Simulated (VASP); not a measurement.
CsBr, 2 atoms in the cell. The structure is cubic, space group Fm-3m (No. 225). The conventional cell has a = 7.388 Å, b = 7.388 Å, c = 7.388 Å, α = 90.00°, β = 90.00°, γ = 90.00°. Cs (site symmetry m-3m) has 6 Br at 3.69 Å within 4.9 Å. Br (site symmetry m-3m) has 6 Cs at 3.69 Å within 4.9 Å. 

| Item | Value |
| --- | --- |
| Program | VASP 6.6.1 |
| Task | single point |
| Functional | PBE |
| Potentials or basis | VASP PAW PBE potentials, release 64 (Cs_sv, Br) |
| Cutoff | 500 eV |
| k mesh | 6 × 6 × 6 |
| Occupations | gaussian, width 0.02 eV |
| Spin | no spin polarisation |
| Dipole correction | no |
| Further INCAR settings | ALGO = Normal; EDIFF = 1e-06; NBANDS = 15 |

Potentials or basis: VASP PAW PBE potentials, release 64 (Cs_sv, Br).

Command:

```sh
$ cat potpaw_PBE.64/Cs_sv/POTCAR potpaw_PBE.64/Br/POTCAR > POTCAR
$ mpirun -np 1 vasp_std > vasp.out
```

Hardware: 1 thread of Intel(R) Xeon(R) Platinum 8488C (Sapphire Rapids), on a shared host.

Task: Estimate the wall time of this run.

Result: Run time: 26 s on 1 thread of Intel(R) Xeon(R) Platinum 8488C (Sapphire Rapids) (shared host), peak memory 0.24 GiB. Counts: scf iterations 13, k points 16.
